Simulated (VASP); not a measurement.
Set up this calculation in VASP 6.6.1, as the native input.

- Task: single point
- Functional: PBE
- Potentials or basis: VASP PAW PBE potentials, release 64 (B, O)
- Cutoff: 520 eV
- k mesh: 8 × 8 × 8
- Occupations: gaussian, width 0.1 eV
- Spin: collinear spin, ferromagnetic start
- Starting moments: [0.0, 1.0] μB
- Dipole correction: no
- Further INCAR settings: ALGO = Normal; EDIFF = 1e-06; NBANDS = 16

The structure of BO lies in POSCAR:

```
BO
1.0
    0.0000000000      3.1990557049      2.2092530285
    1.2614355295      0.0000000000      2.2092530285
    1.2614355295      3.1990557049      0.0000000000
B O
1 1
Direct
    0.0002202459      0.0002202459      0.9997797541
    0.6664797541      0.6664797541      0.3335202459
```

The cell was generated, and may not be a known phase.

The input as run:

INCAR

```
SYSTEM = BO
PREC = Accurate
ENCUT = 520
EDIFF = 1E-6
ISMEAR = 0
SIGMA = 0.1
LREAL = .False.
LASPH = .True.
NELM = 150
ALGO = Normal
ISIF = 2
LWAVE = .False.
LCHARG = .False.
ISPIN = 2
MAGMOM = 0 1
LORBIT = 11
GGA = PE
NBANDS = 16
```

KPOINTS

```
Automatic mesh
0
Gamma
  8 8 8
  0 0 0
```

Potentials or basis: VASP PAW PBE potentials, release 64 (B, O).

Run with:

```sh
$ cat potpaw_PBE.64/B/POTCAR potpaw_PBE.64/O/POTCAR > POTCAR
$ mpirun -np 1 vasp_std > vasp.out
```

Results of the run:

```yaml
Pressure: 0.0 GPa
Largest_force: 0.030 eV/Å
Net_moment: 0.01 μB per cell
Valence_electrons_inside_the_program's_atomic_spheres: B 1.95; O 5.20
```

Caveat: the k points lie up to 0.38 Å⁻¹ apart.

Wall time 2.3 min on 1 thread of Intel(R) Xeon(R) Platinum 8559C (Emerald Rapids), with other jobs on the host, peak memory 0.18 GiB.
